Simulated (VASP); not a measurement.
# V (Fm-3m) in VASP: a series of runs

V is run at these levels: PBE; tasks: single point, relaxation of cell and atoms.

Everything below comes from runs of VASP 6.6.1. Logs are shortened: lines on timing, memory, paths and dates and some standing lists are left out, and cuts for length are marked.

## 1. The cell of the first run

Symmetry: Fm-3m, No. 225, cubic system. The conventional cell has a = 3.987 Å, b = 3.987 Å, c = 3.987 Å, α = 90.00°, β = 90.00°, γ = 90.00°. V (site symmetry m-3m) has 12 V at 2.82 Å within 3.7 Å.

This isn't the form of V at room conditions, which is bcc.

## 2. Single point, PBE, collinear spin, ferromagnetic start

Input file INCAR:

```
SYSTEM = V
ALGO = Normal ; EDIFF = 1E-7
ENCUT = 520 ; GGA = PE
ISIF = 2 ; ISMEAR = 0
ISPIN = 2 ; LASPH = .True.
LCHARG = .False. ; LMAXMIX = 4
LORBIT = 11 ; LREAL = .False.
LWAVE = .False. ; MAGMOM = 2
NBANDS = 16 ; NELM = 150
PREC = Accurate ; SIGMA = 0.1
```

Input file KPOINTS:

```
k-points
0
Gamma
  8 8 8
  0 0 0
```

Input file POSCAR:

```
V
1.0
    0.0000000000      1.9935421882      1.9935421882
    1.9935421882      0.0000000000      1.9935421882
    1.9935421882      1.9935421882      0.0000000000
V
1
Direct
    0.0000000000      0.0000000000      0.0000000000
```

Potentials or basis: VASP PAW PBE potentials, release 64 (V_sv).

Run with:

```console
cat potpaw_PBE.64/V_sv/POTCAR > POTCAR
mpirun -np 1 vasp_std > vasp.out
```

OUTCAR:

```text
SYSTEM = V
   EDIFF = 1E-7
   ENCUT = 520
   GGA = PE
   ISIF = 2
   ISMEAR = 0
   ISPIN = 2
   LASPH = .True.
   LORBIT = 11
   LREAL = .False.
   NELM = 150
   PREC = Accurate

 ion  position               nearest neighbor table
   1  0.000  0.000  0.000-

  LATTYP: Found a face centered cubic cell.
 ALAT       =     3.9870843764

  Lattice vectors:

 A1 = (   0.0000000000,   1.9935421882,   1.9935421882)
 A2 = (   1.9935421882,   0.0000000000,   1.9935421882)
 A3 = (   1.9935421882,   1.9935421882,   0.0000000000)

Analysis of symmetry for initial positions (statically):
=====================================================================
 Subroutine PRICEL returns:
 Original cell was already a primitive cell.

 Routine SETGRP: Setting up the symmetry group for a
 face centered cubic supercell.

 Subroutine GETGRP returns: Found 48 space group operations
 (whereof 48 operations were pure point group operations)
 out of a pool of 48 trial point group operations.

The static configuration has the point symmetry O_h .

Analysis of symmetry for dynamics (positions and initial velocities):
=====================================================================
 Subroutine PRICEL returns:
 Original cell was already a primitive cell.

 Routine SETGRP: Setting up the symmetry group for a
 face centered cubic supercell.

 Subroutine GETGRP returns: Found 48 space group operations
 (whereof 48 operations were pure point group operations)
 out of a pool of 48 trial point group operations.

The dynamic configuration has the point symmetry O_h .

Analysis of structural, dynamic, and magnetic symmetry:
=====================================================================
 Subroutine PRICEL returns:
 Original cell was already a primitive cell.

 Routine SETGRP: Setting up the symmetry group for a
 face centered cubic supercell.

 Subroutine GETGRP returns: Found 48 space group operations
 (whereof 48 operations were pure point group operations)
 out of a pool of 48 trial point group operations.

The overall configuration has the point symmetry O_h .

 Subroutine INISYM returns: Found 48 space group operations
 (whereof 48 operations are pure point group operations),
 and found     1 'primitive' translations

----------------------------------------------------------------------------------------

                                     Primitive cell

  volume of cell :      15.8455

  direct lattice vectors                    reciprocal lattice vectors
     0.000000000  1.993542188  1.993542188    -0.250809841  0.250809841  0.250809841
     1.993542188  0.000000000  1.993542188     0.250809841 -0.250809841  0.250809841
     1.993542188  1.993542188  0.000000000     0.250809841  0.250809841 -0.250809841

  length of vectors
     2.819294400  2.819294400  2.819294400     0.434415388  0.434415388  0.434415388

  position of ions in fractional coordinates (direct lattice)
     0.000000000  0.000000000  0.000000000

  ion indices of the primitive-cell ions
   primitive index   ion index
                 1           1

----------------------------------------------------------------------------------------

 KPOINTS: k-points

Automatic generation of k-mesh.
 Grid dimensions read from file:
 generate k-points for:    8    8    8

 Generating k-lattice:

  Cartesian coordinates                     Fractional coordinates (reciprocal lattice)
    -0.031351230  0.031351230  0.031351230     0.125000000  0.000000000  0.000000000
     0.031351230 -0.031351230  0.031351230     0.000000000  0.125000000  0.000000000
     0.031351230  0.031351230 -0.031351230     0.000000000  0.000000000  0.125000000

  Length of vectors
     0.054301924  0.054301924  0.054301924

  Shift w.r.t. Gamma in fractional coordinates (k-lattice)
     0.000000000  0.000000000  0.000000000

 Subroutine IBZKPT returns following result:
 ===========================================

 Found     29 irreducible k-points:

 Following reciprocal coordinates:
            Coordinates               Weight
  0.000000  0.000000  0.000000      1.000000
  0.125000  0.000000  0.000000      8.000000
  0.250000  0.000000  0.000000      8.000000
  0.375000  0.000000  0.000000      8.000000
  0.500000  0.000000  0.000000      4.000000
  0.125000  0.125000  0.000000      6.000000
[... 16 lines left out ...]
  0.500000  0.250000  0.125000     48.000000
 -0.375000  0.250000  0.125000     24.000000
 [... further k-points ...]
   k-points           NKPTS =     29   k-points in BZ     NKDIM =     29   number of bands    NBANDS=     16
   number of dos      NEDOS =    301   number of ions     NIONS =      1
   total plane-waves  NPLWV =  13824
   dimension x,y,z NGX =    24 NGY =   24 NGZ =   24
   dimension x,y,z NGXF=    48 NGYF=   48 NGZF=   48
   ions per type =               1
   NGX,Y,Z   is equivalent  to a cutoff of  14.15, 14.15, 14.15 a.u.
   NGXF,Y,Z  is equivalent  to a cutoff of  28.30, 28.30, 28.30 a.u.
 SYSTEM =  V
   PREC   = accura    normal or accurate (medium, high low for compatibility)
   ISTART =      0    job   : 0-new  1-cont  2-samecut
   ICHARG =      2    charge: 1-file 2-atom 10-const
   ISPIN  =      2    spin polarized calculation?
   LNONCOLLINEAR =      F non collinear calculations
   LSORBIT =      F    spin-orbit coupling
   LASPH  =      T    aspherical Exc in radial PAW
   ENCUT  =  520.0 eV  38.22 Ry    6.18 a.u.   5.24  5.24  5.24*2*pi/ulx,y,z
   NELM   =    150;   NELMIN=  2; NELMDL= -5     # of ELM steps
   EDIFF  = 0.1E-06   stopping-criterion for ELM
   LREAL  =      F    real-space projection
   EDIFFG = 0.1E-05   stopping-criterion for IOM
   NSW    =      0    number of steps for IOM
   IBRION =     -1    ionic relax: 0-MD 1-quasi-New 2-CG
   NFREE  =      0    steps in history (QN), initial steepest desc. (CG)
   ISIF   =      2    stress and relaxation
   ISYM   =      2    0-nonsym 1-usesym 2-fastsym
   POTIM  = 0.5000    time-step for ionic-motion
   TEBEG  =    0.0;   TEEND  =   0.0 temperature during run
   PSTRESS=    0.0 pullay stress
   NELECT =      13.0000    total number of electrons
   NUPDOWN=      -1.0000    fix difference up-down
   EMIN   =  10.00;   EMAX   =-10.00  energy-range for DOS
   EFERMI =   0.00;   METHOD = LEGACY
   ISMEAR =     0;   SIGMA  =   0.10  broadening in eV -4-tet -1-fermi 0-gaus
   EFERMI_NEDOS =   21; number of points for ismear=-14 and -15
   IALGO  =     38    algorithm
   IMIX   =      4    mixing-type and parameters
     AMIX     =   0.40;   BMIX     =  1.00
     AMIX_MAG =   1.60;   BMIX_MAG =  1.00
  volume/ion in A,a.u.               =      15.85       106.93
  Fermi-wavevector in a.u.,A,eV,Ry     =   1.532571  2.896139 31.956996  2.348773
  Thomas-Fermi vector in A             =   2.639758
   LORBIT       =     11    0 simple, 1 ext, 2 COOP (PROOUT), +10 PAW based schemes
   GGA     = PE    functional components
   LHFCALC =     F    Hartree Fock is set to
   AEXX    =    0.0000 exact exchange contribution
   IVDW    =     0    specifies the selected vdW correction
   LEPSILON=     F    determine dielectric tensor
   LRPA    =     F    only Hartree local field effects (RPA)
 spin polarized calculation
 Gauss-broadening in eV      SIGMA  =   0.10
  energy-cutoff  :      520.00
  volume of cell :       15.85
 maximum number of plane-waves:       444
 NGX is ok and might be reduce to    24
   NGX = 11   NGY = 11   NGZ = 11

 number of electron      12.9999995 magnetization      -0.0007529

 number of electron      12.9999995 magnetization       0.0001486

 Free energy of the ion-electron system (eV)
  ---------------------------------------------------
  ext. energy  EPLUGINS =         0.00000000
  ---------------------------------------------------
  free energy    TOTEN  =        -8.62975352 eV

  energy without entropy =       -8.61670471  energy(sigma->0) =       -8.62322911

 E-fermi :   8.0882     XC(G=0): -12.0540

 val. band max:        8.0265074075   @ k =  -0.3750   0.1250   0.0000
 cond. band min:       8.0998131538   @ k =   0.3750   0.2500   0.1250
 fundamental gap:      0.0733057463
 Fermi energy:         8.0881941928

 spin component 1

 k-point     1 :       0.0000    0.0000    0.0000
  band No.  band energies     occupation
      1     -56.1513      1.00000
      2     -29.6591      1.00000
      3     -29.6591      1.00000
      4     -29.6591      1.00000
      5       1.6360      1.00000
      6       8.2319      0.02107
[... 8 lines left out ...]
     15      33.5414      0.00000
     16      33.6504      0.00000
[... 419 lines left out ...]
 k-point    24 :      -0.3750    0.2500    0.1250
  band No.  band energies     occupation
      1     -56.0415      1.00000
      2     -30.1105      1.00000
      3     -29.8652      1.00000
      4     -29.7719      1.00000
      5       6.1083      1.00000
      6       6.9201      1.00000
[... 8 lines left out ...]
     15      32.1759      0.00000
     16      36.6088      0.00000

 [... further k-points ...]

 spin component 2

 k-point     1 :       0.0000    0.0000    0.0000
  band No.  band energies     occupation
      1     -56.1512      1.00000
      2     -29.6590      1.00000
      3     -29.6590      1.00000
      4     -29.6590      1.00000
      5       1.6361      1.00000
      6       8.2320      0.02099
[... 8 lines left out ...]
     15      33.5414      0.00000
     16      33.6505      0.00000
[... 419 lines left out ...]
 k-point    24 :      -0.3750    0.2500    0.1250
  band No.  band energies     occupation
      1     -56.0414      1.00000
      2     -30.1104      1.00000
      3     -29.8650      1.00000
      4     -29.7718      1.00000
      5       6.1084      1.00000
      6       6.9202      1.00000
[... 8 lines left out ...]
     15      32.1760      0.00000
     16      36.6089      0.00000

 [... further k-points ...]

------------------------ aborting loop because EDIFF is reached ----------------------------------------

  FORCE on cell =-STRESS in cart. coord.  units (eV):
  Direction    XX          YY          ZZ          XY          YZ          ZX
  --------------------------------------------------------------------------------------
  -------------------------------------------------------------------------------------
  Total       -1.7194319     -1.7194319     -1.7194319      0.0000000      0.0000000     -0.0000000
  in kB     -173.8558351   -173.8558351   -173.8558351      0.0000000      0.0000000     -0.0000000
  external PRESSURE =    -173.8558351 kB  Pullay stress =       0.0000000 kB

 VOLUME and BASIS-vectors are now :
 -----------------------------------------------------------------------------
  energy-cutoff  :      520.00
  volume of cell :       15.85
      direct lattice vectors                 reciprocal lattice vectors
     0.000000000  1.993542188  1.993542188    -0.250809841  0.250809841  0.250809841
     1.993542188  0.000000000  1.993542188     0.250809841 -0.250809841  0.250809841
     1.993542188  1.993542188  0.000000000     0.250809841  0.250809841 -0.250809841

 POSITION                                       TOTAL-FORCE (eV/Angst)
 -----------------------------------------------------------------------------------
      0.00000      0.00000      0.00000         0.000000      0.000000      0.000000
 -----------------------------------------------------------------------------------
    total drift:                               -0.000000      0.000000      0.000000

  FREE ENERGIE OF THE ION-ELECTRON SYSTEM (eV)
  ---------------------------------------------------
  free  energy   TOTEN  =        -8.6297535152 eV

  energy  without entropy=       -8.6167047117  energy(sigma->0) =       -8.62322911

 total charge

# of ion       s       p       d       tot
------------------------------------------
    1        2.305   6.186   2.906  11.397

 magnetization (x)

# of ion       s       p       d       tot
------------------------------------------
    1        0.000   0.000   0.000   0.000
```

It took 9.2 s on 1 thread of Intel Xeon 6975P-C (Granite Rapids), shared host; peak memory 0.15 GiB.

Results:

| Item | Value |
| --- | --- |
| Free energy | -8.6298 eV |
| Pressure | -17.4 GPa |
| Net moment | 0.00 μB per cell |
| Valence electrons inside the program's atomic spheres | V 11.40 |

Levels at points of the mesh, in eV from the Fermi level:
Spin up:
```
           k point  band 4  band 5  band 6  band 7  band 8  band 9
(0.00, 0.00, 0.00)  -37.75   -6.45    0.14    0.14    0.14    1.59
(0.50, 0.00, 0.00)  -37.82   -2.94    0.06    0.06    0.53    2.54
(0.50, 0.50, 0.00)  -37.93   -2.91   -2.17    2.53    2.79    2.79
```
Spin down:
| k point | band 3 | band 4 | band 5 | band 6 | band 7 | band 8 | band 9 | band 10 |
| --- | --- | --- | --- | --- | --- | --- | --- | --- |
| (0.00, 0.00, 0.00) | -37.75 | -37.75 | -6.45 | 0.14 | 0.14 | 0.14 | 1.59 | 1.59 |
| (0.50, 0.00, 0.00) | -37.82 | -37.82 | -2.94 | 0.06 | 0.06 | 0.53 | 2.54 | 2.54 |
| (0.50, 0.50, 0.00) | -37.93 | -37.93 | -2.91 | -2.17 | 2.53 | 2.79 | 2.79 | 2.82 |

Caveat: the cell stands under tension.

## 3. Single point, PBE

This run uses another cell than the first one, of 13.90 Å³/atom.

Input file INCAR:

```
PREC = Accurate
ENCUT = 520
EDIFF = 1E-6
ISMEAR = 0
SIGMA = 0.1
LREAL = False
LASPH = True
NELM = 60
ALGO = Normal
ISIF = 2
LWAVE = False
LCHARG = True
GGA = PE
LELF = True
LVHAR = True
NBANDS = 12
```

Input file KPOINTS:

```
Automatic mesh
0
Gamma
  18 18 18
```

Input file POSCAR:

```
V
1.0
    0.0000000000      1.9082503381      1.9082503381
    1.9082503381      0.0000000000      1.9082503381
    1.9082503381      1.9082503381      0.0000000000
V
1
Direct
    0.0000000000      0.0000000000      0.0000000000
```

Potentials or basis: VASP PAW PBE potentials, release 64 (V_sv).

Run with:

```console
cat potpaw_PBE.64/V_sv/POTCAR > POTCAR
mpirun -np 1 vasp_std > vasp.out
```

Run time: 9.8 s. Hardware: 1 thread of Intel Xeon 6975P-C (Granite Rapids), shared host; peak memory 0.14 GiB.

The run converged. Its results:

```yaml
Free_energy: -8.7538 eV
Pressure: 0.2 GPa
Band_gap_on_the_k_mesh: zero (an odd number of electrons rules out a gap without spin polarisation)
```

Levels at points of the mesh, in eV from the Fermi level:
| k point | band 2 | band 3 | band 4 | band 5 | band 6 | band 7 | band 8 | band 9 | band 10 | band 11 |
| --- | --- | --- | --- | --- | --- | --- | --- | --- | --- | --- |
| (0.00, 0.00, 0.00) | -37.43 | -37.43 | -37.43 | -6.82 | 0.17 | 0.17 | 0.17 | 1.91 | 1.91 | 17.63 |
| (0.50, 0.00, 0.00) | -38.24 | -37.53 | -37.53 | -3.31 | 0.05 | 0.05 | 0.80 | 3.07 | 3.07 | 8.97 |
| (0.50, 0.50, 0.00) | -38.18 | -37.71 | -37.71 | -3.45 | -2.60 | 3.05 | 3.37 | 3.37 | 3.39 | 11.68 |

## 4. Relaxation of cell and atoms, PBE

This run uses another cell than the first one, of 13.93 Å³/atom.

Input file INCAR:

```
  ALGO = Normal
  EDIFF = 1E-6
  EDIFFG = -0.01
  ENCUT = 600
  GGA = PE
  IBRION = 2
  ISIF = 3
  ISMEAR = 0
  LASPH = True
  LCHARG = False
  LREAL = False
  LWAVE = False
  NELM = 80
  NSW = 80
  PREC = Accurate
  SIGMA = 0.1
```

Input file KPOINTS:

```
k-points
0
Gamma
  18 18 18
```

Input file POSCAR:

```
V
1.0
    0.0000000000      1.9099208951      1.9099208951
    1.9099208951      0.0000000000      1.9099208951
    1.9099208951      1.9099208951      0.0000000000
V
1
Direct
    0.0000000000      0.0000000000      0.0000000000
```

Run with:

```console
cat potpaw_PBE.64/V_sv/POTCAR > POTCAR
mpirun -np 1 vasp_std > vasp.out
```

It took 16 s on 1 thread of Intel Xeon 6975P-C (Granite Rapids), shared host; peak memory 0.16 GiB.

It converged, with:

```yaml
Free_energy: -8.7538 eV
Relaxed_volume: 13.91 Å³/atom
Relaxed_cell: a = 2.699 Å, b = 2.699 Å, c = 2.699 Å, α = 60.00°, β = 60.00°, γ = 60.00°
Space_group_after_relaxing_to_0.1_Å: Fm-3m (No. 225)
Energy_gained_by_relaxing: 0.0 meV/atom
Ionic_steps: 3
Pressure_after_relaxing: 0.0 GPa
Band_gap_on_the_k_mesh: zero (an odd number of electrons rules out a gap without spin polarisation)
```

Final structure:
```
V
1.0
     0.00000    1.90876    1.90876
     1.90876    0.00000    1.90876
     1.90876    1.90876    0.00000
V
1
Direct
  0.00000 0.00000 0.00000
```

Levels at points of the mesh, in eV from the Fermi level:
```tsv
k point	band 3	band 4	band 5	band 6	band 7	band 8	band 9	band 10
(0.00, 0.00, 0.00)	-37.43	-37.43	-6.82	0.17	0.17	0.17	1.91	1.91
(0.50, 0.00, 0.00)	-37.53	-37.53	-3.31	0.05	0.05	0.80	3.06	3.06
(0.50, 0.50, 0.00)	-37.71	-37.71	-3.44	-2.60	3.05	3.36	3.36	3.39
```

## 5. Overview

| task | spin | cell | k mesh | cutoff (eV) | gap on the mesh (eV) | pressure (GPa) |
| --- | --- | --- | --- | --- | --- | --- |
| single point | collinear, ferromagnetic start | a = 2.819 Å, angles 60.0°, 1 atom | 8 × 8 × 8 | 520 | none | -17.4 |
| single point | off | a = 2.699 Å, angles 60.0°, 1 atom | 18 × 18 × 18 | 520 | none | 0.2 |
| relaxation of cell and atoms | off | relaxed from a = 2.701 Å, angles 60.0°, 1 atom | 18 × 18 × 18 | 600 | none | 0.0 |

Alike in all rows: level PBE; potentials or basis VASP PAW PBE potentials, release 64 (V_sv); smearing gaussian 0.1 eV.

Caveats: the cell stands under tension (at least some runs).

Absolute energies hang on the potentials; compare differences alone.
